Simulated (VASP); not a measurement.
# Sn (Fd-3m) in VASP: notebook

Sn is run at these levels: PBEsol, LDA, r2SCAN; tasks: relaxation of cell and atoms, single point.

All numbers are computed with VASP 6.6.1; they aren't measurements. Logs are shortened: lines on timing, memory, paths and dates and some standing lists are left out, and cuts for length are marked.

### Step 1. The cell of the first run

The structure is cubic, space group Fd-3m (No. 227). Conventional cell: a = 6.467 Å, b = 6.467 Å, c = 6.467 Å, α = 90.00°, β = 90.00°, γ = 90.00°. Within 3.7 Å of Sn (site symmetry -43m) lie 4 Sn at 2.80 Å.

This isn't the form of Sn at room conditions, which is tetragonal (white tin).

### Step 2. Relaxation of cell and atoms, PBEsol

INCAR reads:

```
SYSTEM = Sn
PREC = Accurate
ENCUT = 600
EDIFF = 1E-7
ISMEAR = -1
SIGMA = 0.05
LREAL = .False.
LASPH = .True.
NELM = 60
ALGO = Normal
ISIF = 3
LWAVE = .False.
LCHARG = .False.
GGA = PS
IBRION = 2
NSW = 60
EDIFFG = -0.01
```

KPOINTS reads:

```
regular mesh
0
Gamma
  7 7 7
  0 0 0
```

POSCAR reads:

```
Sn
1.0
    0.0000000000      3.2333428000      3.2333428000
    3.2333428000      0.0000000000      3.2333428000
    3.2333428000      3.2333428000      0.0000000000
Sn
2
Direct
    0.7500000000      0.7500000000      0.7500000000
    0.5000000000      0.5000000000      0.5000000000
```

Potentials or basis: VASP PAW PBE potentials, release 64 (Sn_d).

The run is started by

```sh
cat potpaw_PBE.64/Sn_d/POTCAR > POTCAR
mpirun -np 1 vasp_std > vasp.out
```

OUTCAR:

```text
SYSTEM = Sn
   PREC = Accurate
   ENCUT = 600
   EDIFF = 1E-7
   ISMEAR = -1
   LREAL = .False.
   LASPH = .True.
   NELM = 60
   ISIF = 3
   GGA = PS
   IBRION = 2
   NSW = 60
   EDIFFG = -0.01

 ion  position               nearest neighbor table
   1  0.750  0.750  0.750-   2 2.80   2 2.80   2 2.80   2 2.80
   2  0.500  0.500  0.500-   1 2.80   1 2.80   1 2.80   1 2.80

  LATTYP: Found a face centered cubic cell.
 ALAT       =     6.4666856000

  Lattice vectors:

 A1 = (   0.0000000000,   3.2333428000,   3.2333428000)
 A2 = (   3.2333428000,   0.0000000000,   3.2333428000)
 A3 = (   3.2333428000,   3.2333428000,   0.0000000000)

Analysis of symmetry for initial positions (statically):
=====================================================================
 Subroutine PRICEL returns:
 Original cell was already a primitive cell.

 Routine SETGRP: Setting up the symmetry group for a
 face centered cubic supercell.

 Subroutine GETGRP returns: Found 48 space group operations
 (whereof 24 operations were pure point group operations)
 out of a pool of 48 trial point group operations.

The static configuration has the point symmetry T_d .
 The point group associated with its full space group is O_h .

Analysis of symmetry for dynamics (positions and initial velocities):
=====================================================================
 Subroutine PRICEL returns:
 Original cell was already a primitive cell.

 Routine SETGRP: Setting up the symmetry group for a
 face centered cubic supercell.

 Subroutine GETGRP returns: Found 48 space group operations
 (whereof 24 operations were pure point group operations)
 out of a pool of 48 trial point group operations.

The dynamic configuration has the point symmetry T_d .
 The point group associated with its full space group is O_h .

 Subroutine INISYM returns: Found 48 space group operations
 (whereof 24 operations are pure point group operations),
 and found     1 'primitive' translations

----------------------------------------------------------------------------------------

                                     Primitive cell

  volume of cell :      67.6060

  direct lattice vectors                    reciprocal lattice vectors
     0.000000000  3.233342800  3.233342800    -0.154638723  0.154638723  0.154638723
     3.233342800  0.000000000  3.233342800     0.154638723 -0.154638723  0.154638723
     3.233342800  3.233342800  0.000000000     0.154638723  0.154638723 -0.154638723

  length of vectors
[... 66 lines left out ...]
   NGXF,Y,Z  is equivalent  to a cutoff of  29.09, 29.09, 29.09 a.u.
 SYSTEM =  Sn
   PREC   = accura    normal or accurate (medium, high low for compatibility)
   ISTART =      0    job   : 0-new  1-cont  2-samecut
   ICHARG =      2    charge: 1-file 2-atom 10-const
   ISPIN  =      1    spin polarized calculation?
   LNONCOLLINEAR =      F non collinear calculations
   LSORBIT =      F    spin-orbit coupling
   LASPH  =      T    aspherical Exc in radial PAW
   ENCUT  =  600.0 eV  44.10 Ry    6.64 a.u.   9.13  9.13  9.13*2*pi/ulx,y,z
   NELM   =     60;   NELMIN=  2; NELMDL= -5     # of ELM steps
   EDIFF  = 0.1E-06   stopping-criterion for ELM
   LREAL  =      F    real-space projection
   EDIFFG = -.1E-01   stopping-criterion for IOM
   NSW    =     60    number of steps for IOM
   IBRION =      2    ionic relax: 0-MD 1-quasi-New 2-CG
   NFREE  =      1    steps in history (QN), initial steepest desc. (CG)
   ISIF   =      3    stress and relaxation
   ISYM   =      2    0-nonsym 1-usesym 2-fastsym
   POTIM  = 0.5000    time-step for ionic-motion
   TEBEG  =    0.0;   TEEND  =   0.0 temperature during run
   PSTRESS=    0.0 pullay stress
   NELECT =      28.0000    total number of electrons
   NUPDOWN=      -1.0000    fix difference up-down
   EMIN   =  10.00;   EMAX   =-10.00  energy-range for DOS
   EFERMI =   0.00;   METHOD = LEGACY
   ISMEAR =    -1;   SIGMA  =   0.05  broadening in eV -4-tet -1-fermi 0-gaus
   EFERMI_NEDOS =   21; number of points for ismear=-14 and -15
   IALGO  =     38    algorithm
   IMIX   =      4    mixing-type and parameters
     AMIX     =   0.40;   BMIX     =  1.00
     AMIX_MAG =   1.60;   BMIX_MAG =  1.00
  volume/ion in A,a.u.               =      33.80       228.11
  Fermi-wavevector in a.u.,A,eV,Ry     =   1.220298  2.306028 20.260793  1.489126
  Thomas-Fermi vector in A             =   2.355520
   LORBIT       =      0    0 simple, 1 ext, 2 COOP (PROOUT), +10 PAW based schemes
   GGA     = PS    functional components
   LHFCALC =     F    Hartree Fock is set to
   AEXX    =    0.0000 exact exchange contribution
   IVDW    =     0    specifies the selected vdW correction
   LEPSILON=     F    determine dielectric tensor
   LRPA    =     F    only Hartree local field effects (RPA)
 conjugate gradient relaxation of ions
 non-spin polarized calculation
  energy-cutoff  :      600.00
  volume of cell :       67.61
 maximum number of plane-waves:      2281
 NGX is ok and might be reduce to    40

--------------------------------------- Ionic step        1  -------------------------------------------

 number of electron      28.0000005 magnetization

 Free energy of the ion-electron system (eV)
  ---------------------------------------------------
  ext. energy  EPLUGINS =         0.00000000
  ---------------------------------------------------
  free energy    TOTEN  =        -8.43898272 eV

  energy without entropy =       -8.43701897  energy(sigma->0) =       -8.43800085

------------------------ aborting loop because EDIFF is reached ----------------------------------------

  FORCE on cell =-STRESS in cart. coord.  units (eV):
  Direction    XX          YY          ZZ          XY          YZ          ZX
  --------------------------------------------------------------------------------------
  -------------------------------------------------------------------------------------
  Total        0.6393670      0.6393670      0.6393670     -0.0000000      0.0000000     -0.0000000
  in kB       15.1521949     15.1521949     15.1521949     -0.0000000      0.0000000     -0.0000000
  external PRESSURE =      15.1521949 kB  Pullay stress =       0.0000000 kB
[... 59 lines left out ...]
--------------------------------------- Ionic step        3  -------------------------------------------

 number of electron      28.0000003 magnetization

 Free energy of the ion-electron system (eV)
  ---------------------------------------------------
  ext. energy  EPLUGINS =         0.00000000
  ---------------------------------------------------
  free energy    TOTEN  =        -8.44953146 eV

  energy without entropy =       -8.44679943  energy(sigma->0) =       -8.44816545

 E-fermi :   5.1469     XC(G=0):  -8.9634

 val. band max:        4.9984344681   @ k =   0.1429   0.0000   0.0000
 cond. band min:       5.1782362894   @ k =   0.4286   0.0000   0.0000
 fundamental gap:      0.1798018213
 Fermi energy:         5.1468885746

 k-point     1 :       0.0000    0.0000    0.0000
  band No.  band energies     occupation
      1     -16.3015      2.00000
      2     -16.3015      2.00000
      3     -16.3015      2.00000
      4     -16.2443      2.00000
      5     -16.2443      2.00000
      6     -15.9509      2.00000
[... 438 lines left out ...]
  FREE ENERGIE OF THE ION-ELECTRON SYSTEM (eV)
  ---------------------------------------------------
  free  energy   TOTEN  =        -8.4495314615 eV

  energy  without entropy=       -8.4467994303  energy(sigma->0) =       -8.44816545

 reached required accuracy - stopping structural energy minimisation
```

It took 53 s on 1 thread of Intel Xeon Platinum 8488C (Sapphire Rapids), shared host; peak memory 0.25 GiB.

Results:

```yaml
Free_energy: -8.4495 eV
Relaxed_volume: 34.96 Å³/atom
Relaxed_cell: a = 4.624 Å, b = 4.624 Å, c = 4.624 Å, α = 60.00°, β = 60.00°, γ = 60.00°
Space_group_after_relaxing_to_0.1_Å: Fd-3m (No. 227)
Energy_gained_by_relaxing: 5.3 meV/atom
Ionic_steps: 3
Pressure_after_relaxing: 0.0 GPa
Band_gap_on_the_k_mesh: zero (bands 14 and 15 overlap by 0.16 eV)
```

The path:
| step | energy change (eV) | largest force (eV/Å) | pressure (GPa) | volume (Å³) |
| --- | --- | --- | --- | --- |
| 1 | 0.0000 | 0.0000 | 1.52 | 67.61 |
| 2 | -0.0092 | 0.0000 | -0.49 | 70.78 |
| 3 | -0.0105 | 0.0000 | -0.01 | 69.91 |

Final structure:
```yaml
crystal:
  lattice:
    - [0.00000, 3.26968, 3.26968]
    - [3.26968, 0.00000, 3.26968]
    - [3.26968, 3.26968, 0.00000]
  atoms:
    - { symbol: Sn, position: [0.75000, 0.75000, 0.75000] }
    - { symbol: Sn, position: [0.50000, 0.50000, 0.50000] }
```

Caveat: the PAW data sets were made with another functional, which shifts forces and pressure a little; spin-orbit coupling is left out, which moves the levels of the heavy elements. Zero-point motion and thermal expansion aren't in these numbers.

(Continued in part 2 of 2.)

The gap in the log of VASP goes by the Fermi energy; the results here count the filled bands.